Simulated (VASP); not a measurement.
A run of VASP 6.6.1 is set up as follows.

The input INCAR:

```
PREC = Accurate
ENCUT = 1340
EDIFF = 1E-6
ISMEAR = -1
SIGMA = 0.05
LREAL = F
LASPH = T
NELM = 120
ALGO = Normal
ISIF = 2
LWAVE = F
LCHARG = F
GGA = PS
NBANDS = 33
GGA_COMPAT = F
```

The input KPOINTS:

```
regular mesh
0
Gamma
  9 9 5
```

The input POSCAR:

```
CuO
1.0
    2.8795009639      0.0000000000      0.0000000000
    0.0390727580      2.8792794796      0.0000000000
    0.0174953863      0.0172449008      5.1763391994
Cu O
2 2
Direct
    0.0000000000      0.5000000000      0.0000000000
    0.5000000000      0.0000000000      0.5000000000
    0.9984239700      0.0016717800      0.7498871000
    0.0015760300      0.9983282200      0.2501129000
```

Potentials or basis: VASP PAW PBE potentials, release 64 (Cu_sv_GW, O_h).

Command:

```sh
$ cat potpaw_PBE.64/Cu_sv_GW/POTCAR potpaw_PBE.64/O_h/POTCAR > POTCAR
$ mpirun -np 1 vasp_std > vasp.out
```

Problem. What does it give for the largest force?

Solution. 0.013 eV/Å.

Problem. Estimate the band gap on the k mesh.

Solution. Zero (bands 25 and 26 overlap by 0.95 eV).

Forces in eV/Å, atoms in the order of the input:
```
Cu   0.000  0.000  0.000
Cu   0.000  0.000  0.000
O    0.005 -0.007  0.010
O   -0.005  0.007 -0.010
```

Caveat: the PAW data sets were made with another functional, which shifts forces and pressure a little; semilocal functionals often make such compounds metallic where correlation or magnetic order opens a gap, which also shifts bond lengths. With open d or f shells a metallic result of PBEsol can be an artefact of self-interaction; +U or a hybrid may open a gap.

Time and hardware: the PBEsol single point behind this (4 atoms in its input) needed 16 min (wall time) on one MPI rank of AMD EPYC 9R45 (Zen 5). The host was shared with other jobs, which can slow a run.
